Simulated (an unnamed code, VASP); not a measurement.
## Sc in VASP and in the unnamed code

```xyz
1
Lattice="0.0000 2.3273 2.2705 2.3273 0.0000 2.2705 2.3273 2.3273 0.0000" Properties=species:S:1:pos:R:3 pbc="T T T"
Sc    0.0000    0.0000    0.0000
```

Change from the starting cell: strain +0.025 along x and y, +0.000 along z, atoms carried along.

Alike in both runs: task single point; functional r2SCAN; k mesh 18 × 18 × 18; occupations gaussian, width 0.15 eV; no spin polarisation.

|  | VASP | unnamed code |
| --- | --- | --- |
| version | VASP 6.6.1 | unnamed code |
| potentials or method | VASP PAW PBE potentials, release 64 (Sc_sv) | scalar-relativistic, plane waves, PAW |
| plane-wave cutoff (eV) | 520 | 500 |
| valence electrons in the cell | 11 | 11 |

```csv
,VASP,unnamed code,unnamed code less VASP
gap on the k mesh at the Fermi level (eV),none,none,-
pressure (GPa),1.3,1.1,-0.20
"traceless stress, the component that is largest in VASP (GPa)",0.23,0.23,-0.001
```

VASP's potentials were made for PBE, not for r2SCAN. A gap of «none» marks a metal or a gap that the smearing closes. With one functional, cell and mesh, what is left measures potentials, basis and numerics.

Run times:

- unnamed code: 10 s of wall time on 1 thread of an Arm Neoverse V2, started by `dft run input.yaml --threads 1 --pin off --max-ram 2560MiB --backend cpu --events-out ev --progress --plain --runs-dir out`.

Each time is that of a single run on a shared host, so it is rough. A run may also have computed things that aren't shown. The unnamed code was a development build.
